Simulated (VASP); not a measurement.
# C in VASP: single point with LDA

Aim: the single point of C with LDA.

All numbers are computed with VASP 6.6.1; they aren't measurements. Logs are shortened: lines on timing, memory, paths and dates and some standing lists are left out, and cuts for length are marked.

## 1. The cell of the first run

The cell holds a slab with vacuum, 2 atoms: a = 2.444 Å, b = 2.444 Å, c = 20.654 Å, α = 90.00°, β = 90.00°, γ = 120.00°.

## 2. Single point, LDA

File INCAR:

```
SYSTEM = C
PREC = Accurate ; ENCUT = 520
EDIFF = 1E-6 ; ISMEAR = 0
SIGMA = 0.04 ; LREAL = .False.
LASPH = .True. ; NELM = 120
ALGO = Normal ; ISIF = 2
LWAVE = .False. ; LCHARG = .False.
LDIPOL = .True. ; IDIPOL = 3
DIPOL = 0.5 0.5 0.625 ; NBANDS = 11
GGA_COMPAT = .False. ; NELMDL = -8
```

File KPOINTS:

```
regular mesh
0
Gamma
  15 15 1
  0 0 0
```

File POSCAR:

```
C
1.0
    2.4444568711      0.0000000000      0.0000000000
   -1.2222284356      2.1169617488      0.0000000000
    0.0000000000      0.0000000000     20.6541205773
C
2
Direct
    1.0000000000      0.0000000000      0.6247138272
    0.3333333333      0.6666666667      0.6252147380
```

Potentials or basis: VASP PAW LDA potentials, release 64 (C).

On the command line:

```sh
$ cat potpaw_LDA.64/C/POTCAR > POTCAR
$ mpirun -np 1 vasp_std > vasp.out
```

OUTCAR:

```text
SYSTEM = C
   PREC = Accurate
   ENCUT = 520
   EDIFF = 1E-6
   ISMEAR = 0
   LREAL = .False.
   LASPH = .True.
   NELM = 120
   ISIF = 2
   NELMDL = -8

 ion  position               nearest neighbor table
   1  0.000  0.000  0.625-   2 1.41   2 1.41   2 1.41
   2  0.333  0.667  0.625-   1 1.41   1 1.41   1 1.41

  LATTYP: Found a hexagonal cell.
 ALAT       =     2.4444568711
 C/A-ratio  =     8.4493700100

  Lattice vectors:

 A1 = (   2.4444568711,   0.0000000000,   0.0000000000)
 A2 = (  -1.2222284356,   2.1169617488,   0.0000000000)
 A3 = (   0.0000000000,   0.0000000000,  20.6541205773)

Analysis of symmetry for initial positions (statically):
=====================================================================
 Subroutine PRICEL returns:
 Original cell was already a primitive cell.

 Routine SETGRP: Setting up the symmetry group for a
 hexagonal supercell.

 Subroutine GETGRP returns: Found 12 space group operations
 (whereof  6 operations were pure point group operations)
 out of a pool of 24 trial point group operations.

The static configuration has the point symmetry C_3v.
 The point group associated with its full space group is D_3d.

Analysis of symmetry for dynamics (positions and initial velocities):
=====================================================================
 Subroutine PRICEL returns:
 Original cell was already a primitive cell.

 Routine SETGRP: Setting up the symmetry group for a
 hexagonal supercell.

 Subroutine GETGRP returns: Found 12 space group operations
 (whereof  6 operations were pure point group operations)
 out of a pool of 24 trial point group operations.

The dynamic configuration has the point symmetry C_3v.
 The point group associated with its full space group is D_3d.

 Subroutine INISYM returns: Found 12 space group operations
 (whereof  6 operations are pure point group operations),
 and found     1 'primitive' translations

----------------------------------------------------------------------------------------

                                     Primitive cell

  volume of cell :     106.8814

  direct lattice vectors                    reciprocal lattice vectors
     2.444456871  0.000000000  0.000000000     0.409088829  0.236187546  0.000000000
    -1.222228436  2.116961749  0.000000000     0.000000000  0.472375092  0.000000000
     0.000000000  0.000000000 20.654120577     0.000000000  0.000000000  0.048416489

  length of vectors
     2.444456871  2.444456871 20.654120577     0.472375092  0.472375092  0.048416489

  position of ions in fractional coordinates (direct lattice)
     0.000000000  0.000000000  0.624713827
     0.333333333  0.666666667  0.625214738

  ion indices of the primitive-cell ions
   primitive index   ion index
                 1           1
                 2           2

----------------------------------------------------------------------------------------

 KPOINTS: regular mesh

Automatic generation of k-mesh.
 Grid dimensions read from file:
 generate k-points for:   15   15    1

 Generating k-lattice:

  Cartesian coordinates                     Fractional coordinates (reciprocal lattice)
     0.027272589  0.015745836  0.000000000     0.066666667  0.000000000  0.000000000
     0.000000000  0.031491673  0.000000000     0.000000000  0.066666667  0.000000000
     0.000000000  0.000000000  0.048416489     0.000000000  0.000000000  1.000000000

  Length of vectors
     0.031491673  0.031491673  0.048416489

  Shift w.r.t. Gamma in fractional coordinates (k-lattice)
     0.000000000  0.000000000  0.000000000

 Subroutine IBZKPT returns following result:
 ===========================================

 Found     27 irreducible k-points:

 Following reciprocal coordinates:
            Coordinates               Weight
  0.000000  0.000000  0.000000      1.000000
  0.066667  0.000000  0.000000      6.000000
  0.133333  0.000000  0.000000      6.000000
  0.200000 -0.000000  0.000000      6.000000
  0.266667  0.000000  0.000000      6.000000
  0.333333 -0.000000  0.000000      6.000000
[... 16 lines left out ...]
  0.333333  0.200000  0.000000     12.000000
  0.400000  0.200000  0.000000      6.000000
 [... further k-points ...]
   k-points           NKPTS =     27   k-points in BZ     NKDIM =     27   number of bands    NBANDS=     11
   number of dos      NEDOS =    301   number of ions     NIONS =      2
   total plane-waves  NPLWV =  51840
   dimension x,y,z NGX =    18 NGY =   18 NGZ =  160
   dimension x,y,z NGXF=    36 NGYF=   36 NGZF=  320
   ions per type =               2
   NGX,Y,Z   is equivalent  to a cutoff of  12.24, 12.24, 12.88 a.u.
   NGXF,Y,Z  is equivalent  to a cutoff of  24.48, 24.48, 25.76 a.u.
 SYSTEM =  C
   PREC   = accura    normal or accurate (medium, high low for compatibility)
   ISTART =      0    job   : 0-new  1-cont  2-samecut
   ICHARG =      2    charge: 1-file 2-atom 10-const
   ISPIN  =      1    spin polarized calculation?
   LNONCOLLINEAR =      F non collinear calculations
   LSORBIT =      F    spin-orbit coupling
   LASPH  =      T    aspherical Exc in radial PAW
   ENCUT  =  520.0 eV  38.22 Ry    6.18 a.u.   4.55  4.55 38.40*2*pi/ulx,y,z
   NELM   =    120;   NELMIN=  2; NELMDL= -8     # of ELM steps
   EDIFF  = 0.1E-05   stopping-criterion for ELM
   LREAL  =      F    real-space projection
   EDIFFG = 0.1E-04   stopping-criterion for IOM
   NSW    =      0    number of steps for IOM
   IBRION =     -1    ionic relax: 0-MD 1-quasi-New 2-CG
   NFREE  =      0    steps in history (QN), initial steepest desc. (CG)
   ISIF   =      2    stress and relaxation
   ISYM   =      2    0-nonsym 1-usesym 2-fastsym
   POTIM  = 0.5000    time-step for ionic-motion
   TEBEG  =    0.0;   TEEND  =   0.0 temperature during run
   PSTRESS=    0.0 pullay stress
   NELECT =       8.0000    total number of electrons
   NUPDOWN=      -1.0000    fix difference up-down
   EMIN   =  10.00;   EMAX   =-10.00  energy-range for DOS
   EFERMI =   0.00;   METHOD = LEGACY
   ISMEAR =     0;   SIGMA  =   0.04  broadening in eV -4-tet -1-fermi 0-gaus
   EFERMI_NEDOS =   21; number of points for ismear=-14 and -15
   IALGO  =     38    algorithm
   IMIX   =      4    mixing-type and parameters
     AMIX     =   0.40;   BMIX     =  1.00
     AMIX_MAG =   1.60;   BMIX_MAG =  1.00
  volume/ion in A,a.u.               =      53.44       360.64
  Fermi-wavevector in a.u.,A,eV,Ry     =   0.689929  1.303776  6.476393  0.476001
  Thomas-Fermi vector in A             =   1.771153
   LORBIT       =      0    0 simple, 1 ext, 2 COOP (PROOUT), +10 PAW based schemes
   GGA     = CA    functional components
   LHFCALC =     F    Hartree Fock is set to
   AEXX    =    0.0000 exact exchange contribution
   IVDW    =     0    specifies the selected vdW correction
   LEPSILON=     F    determine dielectric tensor
   LRPA    =     F    only Hartree local field effects (RPA)
 non-spin polarized calculation
 Gauss-broadening in eV      SIGMA  =   0.04
  energy-cutoff  :      520.00
  volume of cell :      106.88
 maximum number of plane-waves:      2922
   NGX =  9   NGY =  9   NGZ = 77

 dipolmoment           0.000000      0.000000     -0.000000 electrons x Angstroem

 number of electron       7.9999998 magnetization

 dipolmoment           0.000000      0.000000      0.000000 electrons x Angstroem

 Free energy of the ion-electron system (eV)
  ---------------------------------------------------
  ext. energy  EPLUGINS =         0.00000000
  ---------------------------------------------------
  free energy    TOTEN  =       -20.17188253 eV

  energy without entropy =      -20.17148132  energy(sigma->0) =      -20.17168192

 E-fermi :  -2.9742     XC(G=0):  -2.1629

 val. band max:       -2.9742192554   @ k =   0.3333   0.3333   0.0000
 cond. band min:      -2.9742188645   @ k =   0.3333   0.3333   0.0000
 fundamental gap:      0.0000003909
 Fermi energy:        -2.9742190600

 k-point     1 :       0.0000    0.0000    0.0000
  band No.  band energies     occupation
      1     -22.4825      2.00000
      2     -10.7918      2.00000
      3      -6.0009      2.00000
      4      -6.0009      2.00000
      5       0.3531      0.00000
      6       1.3135      0.00000
      7       1.6116      0.00000
      8       2.4781      0.00000
      9       2.8431      0.00000
     10       4.4135      0.00000
     11       4.9982      0.00000

 k-point     2 :       0.0667    0.0000    0.0000
  band No.  band energies     occupation
      1     -22.3766      2.00000
      2     -10.6634      2.00000
      3      -6.4183      2.00000
      4      -6.2287      2.00000
      5       0.4969      0.00000
      6       1.4601      0.00000
      7       1.7604      0.00000
      8       2.6253      0.00000
      9       2.9901      0.00000
     10       4.5564      0.00000
     11       5.1359      0.00000

 k-point     3 :       0.1333    0.0000    0.0000
  band No.  band energies     occupation
      1     -22.0593      2.00000
      2     -10.2803      2.00000
      3      -7.5327      2.00000
      4      -6.8052      2.00000
      5       0.9286      0.00000
      6       1.8992      0.00000
      7       2.2068      0.00000
      8       3.0667      0.00000
      9       3.4314      0.00000
     10       4.9932      0.00000
     11       5.4674      0.00000

 k-point     4 :       0.2000   -0.0000    0.0000
  band No.  band energies     occupation
      1     -21.5331      2.00000
      2      -9.6497      2.00000
      3      -9.0700      2.00000
      4      -7.5250      2.00000
      5       1.6475      0.00000
      6       2.6277      0.00000
      7       2.9508      0.00000
      8       3.7991      0.00000
      9       4.1654      0.00000
     10       5.4492      0.00000
     11       5.6514      0.00000

 k-point     5 :       0.2667    0.0000    0.0000
  band No.  band energies     occupation
      1     -20.8018      2.00000
      2     -10.7995      2.00000
      3      -8.7854      2.00000
      4      -8.2244      2.00000
      5       2.6497      0.00000
      6       3.5672      0.00000
      7       3.9825      0.00000
      8       4.0105      0.00000
      9       4.8498      0.00000
     10       5.1322      0.00000
     11       5.3319      0.00000
[... 211 lines left out ...]
 k-point    21 :       0.2000    0.2000    0.0000
  band No.  band energies     occupation
      1     -19.6700      2.00000
      2     -11.8243      2.00000
      3     -10.5261      2.00000
      4      -7.4684      2.00000
      5       2.0149      0.00000
      6       4.2316      0.00000
      7       5.2082      0.00000
      8       5.6297      0.00000
      9       6.4116      0.00000
     10       6.8178      0.00000
     11       7.9728      0.00000

 k-point    22 :       0.2667    0.2000    0.0000
  band No.  band energies     occupation
      1     -18.6626      2.00000
      2     -13.1164      2.00000
      3     -11.3464      2.00000
      4      -6.3463      2.00000
      5       0.5095      0.00000
      6       5.6461      0.00000
      7       6.5544      0.00000
      8       7.1168      0.00000
      9       7.8030      0.00000
     10       8.2098      0.00000
     11       8.3744      0.00000

 k-point    23 :       0.3333    0.2000    0.0000
  band No.  band energies     occupation
      1     -17.4963      2.00000
      2     -14.5738      2.00000
      3     -11.7620      2.00000
      4      -5.1764      2.00000
      5      -0.9152      0.00000
      6       7.3063      0.00000
      7       7.8253      0.00000
      8       8.1973      0.00000
      9       8.9017      0.00000
     10       9.2591      0.00000
     11      10.0413      0.00000

 k-point    24 :       0.4000    0.2000    0.0000
  band No.  band energies     occupation
      1     -16.4945      2.00000
      2     -15.6887      2.00000
      3     -11.8910      2.00000
      4      -4.5039      2.00000
      5      -1.6778      0.00000
      6       8.1306      0.00000
      7       8.2513      0.00000
      8       9.0785      0.00000
      9       9.2405      0.00000
     10      10.5373      0.00000
     11      10.9715      0.00000

 [... further k-points ...]

------------------------ aborting loop because EDIFF is reached ----------------------------------------

 vacuum level on the upper side and lower side of the slab       (xc-potential included)        -0.169        -0.169

  FORCE on cell =-STRESS in cart. coord.  units (eV):
  Direction    XX          YY          ZZ          XY          YZ          ZX
  --------------------------------------------------------------------------------------
  -------------------------------------------------------------------------------------
  Total        0.1537367      0.1537367     -0.0159770     -0.0000000      0.0000000     -0.0000000
  in kB        2.3045499      2.3045499     -0.2394989     -0.0000000      0.0000000     -0.0000000
  external PRESSURE =       1.4565336 kB  Pullay stress =       0.0000000 kB

 VOLUME and BASIS-vectors are now :
 -----------------------------------------------------------------------------
  energy-cutoff  :      520.00
  volume of cell :      106.88
      direct lattice vectors                 reciprocal lattice vectors
     2.444456871  0.000000000  0.000000000     0.409088829  0.236187546  0.000000000
    -1.222228436  2.116961749  0.000000000     0.000000000  0.472375092  0.000000000
     0.000000000  0.000000000 20.654120577     0.000000000  0.000000000  0.048416489

 POSITION                                       TOTAL-FORCE (eV/Angst)
 -----------------------------------------------------------------------------------
      0.00000      0.00000     12.90291         0.000000     -0.000000      0.183010
     -0.00000      1.41131     12.91326        -0.000000      0.000000     -0.183010
 -----------------------------------------------------------------------------------
    total drift:                                0.000000     -0.000000     -0.000001

  FREE ENERGIE OF THE ION-ELECTRON SYSTEM (eV)
  ---------------------------------------------------
  free  energy   TOTEN  =       -20.1718825255 eV

  energy  without entropy=      -20.1714813240  energy(sigma->0) =      -20.17168192

 vacuum level on the upper side and lower side of the slab         1.382         1.382
```

Wall time 42 s (1 thread of Intel Xeon 8481C, shared host); peak memory 0.18 GiB.

What came out:

- Free energy: -20.1719 eV
- Largest force: 0.183 eV/Å
- Band gap on the k mesh: zero (filled and empty bands touch)

Forces in eV/Å, atoms in the order of the input:
```
C    0.000  0.000  0.183
C    0.000  0.000 -0.183
```
